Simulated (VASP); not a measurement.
Write the native input for VASP 6.6.1 that does the following.

* Task: single point
* Functional: r2SCAN
* Potentials or basis: VASP PAW PBE potentials, release 64 (In_d, As)
* Cutoff: 520 eV
* k mesh: 6 × 6 × 6
* Occupations: gaussian, width 0.01 eV
* Spin: no spin polarisation
* Dipole correction: no
* Further INCAR settings: ALGO = Normal; EDIFF = 1e-06; NBANDS = 16

InAs:

```
In As
1.0
     0.00000    3.01800    3.01800
     3.01800    0.00000    3.01800
     3.01800    3.01800    0.00000
In As
1 1
Direct
  0.00000 0.00000 0.00000
  0.25331 0.24669 0.25331
```

These files were run (other wordings do the same):

POSCAR

```
InAs
1.0
    0.0000000000      3.0180000000      3.0180000000
    3.0180000000      0.0000000000      3.0180000000
    3.0180000000      3.0180000000      0.0000000000
In As
1 1
Direct
    0.0000000000      0.0000000000      0.0000000000
    0.2533134526      0.2466865474      0.2533134526
```

INCAR.step1

```
SYSTEM = InAs
PREC = Accurate
ENCUT = 520
ISMEAR = 0
SIGMA = 0.01
LREAL = .False.
LASPH = .True.
NELM = 80
NBANDS = 16
GGA = PE
ALGO = Normal
EDIFF = 1E-4
LWAVE = .True.
LCHARG = .False.
```

INCAR.step2

```
SYSTEM = InAs
PREC = Accurate
ENCUT = 520
EDIFF = 1E-6
ISMEAR = 0
SIGMA = 0.01
LREAL = .False.
LASPH = .True.
NELM = 80
ALGO = Normal
ISIF = 2
LWAVE = .False.
LCHARG = .False.
METAGGA = R2SCAN
LMIXTAU = .True.
NBANDS = 16
ISTART = 1
```

KPOINTS

```
regular mesh
0
Gamma
  6 6 6
  0 0 0
```

Potentials or basis: VASP PAW PBE potentials, release 64 (In_d, As).

Command:

```bash
$ cat potpaw_PBE.64/In_d/POTCAR potpaw_PBE.64/As/POTCAR > POTCAR
$ cp INCAR.step1 INCAR
$ mpirun -np 1 vasp_std > vasp.out
$ cp INCAR.step2 INCAR
$ mpirun -np 1 vasp_std > vasp.out
```

Results of the run:

```json
{
  "Pressure": "2.2 GPa",
  "Largest force": "0.163 eV/Å",
  "Band gap on the k mesh": "0.24 eV"
}
```

Caveat: the PAW data sets were made with another functional, which shifts forces and pressure a little; spin-orbit coupling is left out, which moves the levels of the heavy elements.

It took 57 s on 1 thread of Intel(R) Xeon(R) 6975P-C (Granite Rapids), with other jobs on the host, peak memory 0.2 GiB.
